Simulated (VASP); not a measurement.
Write the native input for VASP 6.6.1 that does the following.

* Task: G0W0 quasiparticle levels
* Functional: PBE
* Potentials or basis: VASP PAW PBE potentials, release 64 (Mg_GW, O_GW)
* Cutoff: 500 eV
* k mesh: 8 × 8 × 8
* Occupations: gaussian, width 0.01 eV
* Spin: no spin polarisation
* Dipole correction: no
* GW scheme: G0W0
* GW iterations: 1
* Cutoff of the response function: 150
* Frequency points: 96
* Empty bands: 77
* Further INCAR settings: ALGO = EVGW0; EDIFF = 1e-08; NBANDS = 81

MgO:

```xyz
2
Lattice="0.0000 2.1022 2.1022 2.1022 0.0000 2.1022 2.1022 2.1022 0.0000" Properties=species:S:1:pos:R:3 pbc="T T T"
Mg    0.0000    0.0000    0.0000
O     2.1022    2.1022    2.1022
```

One way to write it, as run:

POSCAR

```
MgO
1.0
    0.0000000000      2.1021674155      2.1021674155
    2.1021674155      0.0000000000      2.1021674155
    2.1021674155      2.1021674155      0.0000000000
Mg O
1 1
Direct
    0.0000000000      0.0000000000      0.0000000000
    0.5000000000      0.5000000000      0.5000000000
```

INCAR.step1

```
PREC = Accurate
ENCUT = 500
EDIFF = 1E-8
ISMEAR = 0
SIGMA = 0.01
LREAL = False
LASPH = True
NELM = 80
ALGO = Normal
LWAVE = True
LCHARG = False
GGA = PE
```

INCAR.step2

```
PREC = Accurate
ENCUT = 500
EDIFF = 1E-8
ISMEAR = 0
SIGMA = 0.01
LREAL = False
LASPH = True
NELM = 1
ALGO = Exact
LWAVE = True
LCHARG = False
GGA = PE
NBANDS = 81
LOPTICS = True
ISTART = 1
```

INCAR.step3

```
PREC = Accurate
ENCUT = 500
EDIFF = 1E-8
ISMEAR = 0
SIGMA = 0.01
LREAL = False
LASPH = True
ALGO = EVGW0
LWAVE = False
LCHARG = False
GGA = PE
NELMGW = 1
NBANDS = 81
ENCUTGW = 150.0
NOMEGA = 96
PRECFOCK = Fast
ISTART = 1
NBANDSGW = 12
OMEGAMAX = 20
```

KPOINTS

```
regular mesh
0
Gamma
  8 8 8
```

Potentials or basis: VASP PAW PBE potentials, release 64 (Mg_GW, O_GW).

Command:

```console
$ cat potpaw_PBE.64/Mg_GW/POTCAR potpaw_PBE.64/O_GW/POTCAR > POTCAR
$ cp INCAR.step1 INCAR
$ mpirun -np 1 vasp_std > vasp.out
$ cp INCAR.step2 INCAR
$ mpirun -np 1 vasp_std > vasp.out
$ cp INCAR.step3 INCAR
$ mpirun -np 1 vasp_std > vasp.out
```

Results of the run:

```
Quasiparticle gap                                   : 7.32 eV
Least direct quasiparticle gap                      : 7.32 eV
Band gap of the starting levels on the mesh         : 4.78 eV
Least direct gap of the starting levels on the mesh : 4.78 eV
```

Caveat: bands, screening cutoff and mesh are small and nothing is extrapolated, so the quasiparticle values aren't converged.

Run time: 10 min on 1 thread of Intel(R) Xeon(R) Platinum 8488C (Sapphire Rapids) (shared host), peak memory 0.74 GiB.
